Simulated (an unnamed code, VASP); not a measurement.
# One calculation of Na2IF, two programs

INCAR

```
SYSTEM = Na2IF
PREC     = Accurate       ! precision mode
ENCUT    = 520            ! plane-wave cutoff, eV
EDIFF    = 1E-6           ! SCF threshold, eV
ISMEAR   = 0              ! smearing method
SIGMA    = 0.01           ! smearing width, eV
LREAL    = .FALSE.        ! projectors in reciprocal space
LASPH    = .TRUE.         ! aspherical terms in the spheres
NELM     = 60             ! most SCF steps
ALGO     = Normal         ! electronic algorithm
ISIF     = 2              ! what is computed and relaxed
LWAVE    = .FALSE.        ! write WAVECAR
LCHARG   = .FALSE.        ! write CHGCAR
GGA      = PE             ! functional
NBANDS   = 22             ! bands
```

KPOINTS

```
regular mesh
0
G
  8 8 8
  0 0 0
```

POSCAR

```
Na2IF
1.0
    1.9984997435      1.1538343649      6.4127893046
   -1.9984997435      1.1538343649      6.4127893046
    0.0000000000     -2.3076687297      6.4127893046
F I Na
1 1 2
Direct
    1.0000000000      0.0000000000      0.0000000000
    0.5000000000      0.5000000000      0.5000000000
    0.2727987692      0.2727987692      0.2727987692
    0.7272012308      0.7272012308      0.7272012308
```

Input for the unnamed code:

```yaml
crystal:
  lattice:
    - [1.9984997435, 1.1538343649, 6.4127893046]
    - [-1.9984997435, 1.1538343649, 6.4127893046]
    - [0.0, -2.3076687297, 6.4127893046]
  atoms:
    - { symbol: F, position: [1.0, 0.0, 0.0] }
    - { symbol: I, position: [0.5, 0.5, 0.5] }
    - { symbol: Na, position: [0.2727987692, 0.2727987692, 0.2727987692] }
    - { symbol: Na, position: [0.7272012308, 0.7272012308, 0.7272012308] }
kpoints:
  mp_grid: { grid: [8, 8, 8] }
  band_path:
    path:
      - [0.0, 0.0, 0.0]
      - [0.5, 0.5, 0.5]
      - [0.8117508339, 0.1882491661, 0.5]
      - [0.5, -0.1882491661, 0.1882491661]
      - [0.5, 0.0, 0.0]
      - [0.344124583, -0.344124583, 0.0]
      - [0.655875417, 0.0, 0.344124583]
      - [0.5, 0.0, 0.5]
    npoints: 1
hamiltonian:
  xc: pbe
scf:
  occupations: { method: fixed }
  n_extra_bands: 5
output:
  forces: true
  stress: true
  eigenvalues: true
```

Alike in both runs: task single point; functional PBE; k mesh 8 × 8 × 8; no spin polarisation.

|  | VASP | unnamed code |
| --- | --- | --- |
| version | VASP 6.6.1 | unnamed code |
| potentials or method | VASP PAW PBE potentials, release 64 (F, I, Na_pv) | plane waves, PAW |
| plane-wave cutoff (eV) | 520 | 420 |
| occupations | gaussian, width 0.01 eV | fixed |
| valence electrons in the cell | 28 | 42 |

The unnamed code gave:

| Property | Result |
| --- | --- |
| gap on the k mesh at the Fermi level (eV) | 1.94 |
| pressure (GPa) | 1.0 |
| traceless stress, the component that is largest in VASP (GPa) | 0.22 |
| rms of the force components (eV/Å) | 0.010 |

Task: What did VASP give for the same quantities?

Result: gap on the k mesh at the Fermi level (eV): 1.94; pressure (GPa): 1.0; traceless stress, the component that is largest in VASP (GPa): 0.23; rms of the force components (eV/Å): 0.009.

Atom by atom the forces differ by 0.001 eV/Å (rms over components). VASP's potentials hold 28 valence electrons a cell and the unnamed code's 42, so a difference there can come from the potentials and not from the codes.

Spin-orbit coupling is off throughout.

Time and hardware:

|  | unnamed code | VASP |
| --- | --- | --- |
| wall time | 4.9 s | not given |
| run on | 2 threads | 1 core |
| processor | Arm Neoverse V2 | Intel Xeon 8259CL |
| launch command | `dft run input.yaml --threads 2 --pin off --max-ram 2764MiB --backend cpu --events-out ev --progress --plain --runs-dir out` | `mpirun -np 1 vasp_std > vasp.out` |

Each run was timed once on a host shared with other jobs, which can slow it. A time includes anything else that the run computed. The unnamed code was a development build.
